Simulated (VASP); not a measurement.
Set up this calculation in VASP 6.6.1, as the native input.

```yaml
Task: electric field gradients
Functional: PBE
Potentials_or_basis: VASP PAW PBE potentials, release 64 (Mo_sv)
Cutoff: 520 eV
k_mesh: 18 × 18 × 18
Occupations: fermi-dirac, width 0.05 eV
Spin: no spin polarisation
Dipole_correction: no
Further_INCAR_settings: ALGO = Normal; EDIFF = 1e-08; NBANDS = 13
```

The structure of Mo lies in POSCAR:

```
Mo
1.0
    0.0000000000      2.0010482928      2.0010482928
    2.0010482928      0.0000000000      2.0010482928
    2.0010482928      2.0010482928      0.0000000000
Mo
1
Direct
    0.0000000000      0.0000000000      0.0000000000
```

One way to write it, as run:

INCAR

```
SYSTEM = Mo
PREC = Accurate
ENCUT = 520
EDIFF = 1E-8
ISMEAR = -1
SIGMA = 0.05
LREAL = .False.
LASPH = .True.
NELM = 60
ALGO = Normal
ISIF = 2
LWAVE = .False.
LCHARG = .False.
GGA = PE
LEFG = .True.
NBANDS = 13
```

KPOINTS

```
Automatic mesh
0
Gamma
  18 18 18
  0 0 0
```

Potentials or basis: VASP PAW PBE potentials, release 64 (Mo_sv).

Launch:

```bash
$ cat potpaw_PBE.64/Mo_sv/POTCAR > POTCAR
$ mpirun -np 1 vasp_std > vasp.out
```

Results of the run:

```json
{
 "Pressure": "0.5 GPa",
 "Band gap on the k mesh": "zero (band 7 reaches 15.77 eV, above the bottom of band 8 at 11.07 eV)"
}
```

Caveat: without QUAD_EFG the Cq values of the log hold for a quadrupole moment of 1 mb, not for the nuclei.

Run time: 110 s on 1 thread of AMD EPYC 7R13, with other jobs on the host, peak memory 0.14 GiB.
